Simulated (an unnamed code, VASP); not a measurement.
# NaF in VASP and in the unnamed code

File POSCAR:

```
NaF
1.0
    0.0506908425      2.3478589306      2.3478589306
    2.3478589306      0.0506908425      2.3478589306
    2.3478589306      2.3478589306      0.0506908425
Na F
1 1
Direct
    0.0000000000      0.0000000000      0.0000000000
    0.5000000000      0.5000000000      0.5000000000
```

INCAR.step1

```
SYSTEM = NaF
ALGO     = Normal         ! electronic algorithm
EDIFF    = 1E-5           ! SCF threshold, eV
ENCUT    = 1250           ! plane-wave cutoff, eV
GGA      = PE             ! functional
GGA_COMPAT= .False.      
ISMEAR   = 0              ! smearing method
LASPH    = .True.         ! aspherical terms in the spheres
LCHARG   = .False.        ! write CHGCAR
LREAL    = .False.        ! projectors in reciprocal space
LWAVE    = .True.         ! write WAVECAR
NBANDS   = 15             ! bands
NELM     = 120            ! most SCF steps
PREC     = Accurate       ! precision mode
SIGMA    = 0.01           ! smearing width, eV
```

File INCAR.step2:

```
SYSTEM = NaF
ALGO     = Normal         ! electronic algorithm
EDIFF    = 1E-6           ! SCF threshold, eV
ENCUT    = 1250           ! plane-wave cutoff, eV
GGA_COMPAT= .False.      
ISIF     = 2              ! what is computed and relaxed
ISMEAR   = 0              ! smearing method
ISTART   = 1            
LASPH    = .True.         ! aspherical terms in the spheres
LCHARG   = .False.        ! write CHGCAR
LMIXTAU  = .True.       
LREAL    = .False.        ! projectors in reciprocal space
LWAVE    = .False.        ! write WAVECAR
METAGGA  = R2SCAN         ! meta-GGA
NBANDS   = 15             ! bands
NELM     = 120            ! most SCF steps
PREC     = Accurate       ! precision mode
SIGMA    = 0.01           ! smearing width, eV
```

Contents of KPOINTS:

```
k-points
0
Gamma
  10 10 10
  0 0 0
```

Input for the unnamed code:

```yaml
crystal:
  lattice:
    - [0.0506908425, 2.3478589306, 2.3478589306]
    - [2.3478589306, 0.0506908425, 2.3478589306]
    - [2.3478589306, 2.3478589306, 0.0506908425]
  atoms:
    - { symbol: Na, position: [0.0, 0.0, 0.0] }
    - { symbol: F, position: [0.5, 0.5, 0.5] }
kpoints:
  mp_grid: { grid: [10, 10, 10] }
  band_path:
    path:
      - [0.0, 0.0, 0.0]
      - [0.5, 0.0, 0.5]
      - [0.625, 0.25, 0.625]
      - [0.375, 0.375, 0.75]
      - [0.5, 0.5, 0.5]
      - [0.5, 0.25, 0.75]
    npoints: 1
hamiltonian:
  xc: r2scan
scf:
  occupations: { method: fixed }
  n_extra_bands: 4
output:
  forces: true
  stress: true
  eigenvalues: true
  write_density: true
  write_potential: true
  elf: true
  volumetric_format: npy
```

Change from the starting cell: shear_111 strain +3.3%.

Alike in both runs: task single point; functional r2SCAN; k mesh 10 × 10 × 10; no spin polarisation.

|  | VASP | unnamed code |
| --- | --- | --- |
| version | VASP 6.6.1 | unnamed code |
| potentials or method | VASP PAW PBE potentials, release 64 (Na_sv, F) | plane waves, PAW |
| plane-wave cutoff (eV) | 1250 | 500 |
| occupations | gaussian, width 0.01 eV | fixed |
| valence electrons in the cell | 16 | 16 |

|  | VASP | unnamed code | unnamed code less VASP |
| --- | --- | --- | --- |
| gap on the k mesh at the Fermi level (eV) | 7.06 | 7.06 | +0.004 |
| pressure (GPa) | -1.7 | -1.7 | 0.00 |
| traceless stress, the component that is largest in VASP (GPa) | -0.66 | -0.66 | -0.002 |

VASP's potentials were made for PBE, not for r2SCAN.

Run times:

- unnamed code: 3.1 s of wall time on 4 threads of an Arm Neoverse N1, started by `dft run input.yaml --threads 4 --pin off --max-ram 3686MiB --backend cpu --events-out ev --progress --plain --runs-dir out`.

Each run was timed once on a shared host, so it is rough. A time includes anything else that the run computed. The unnamed code was a development build.
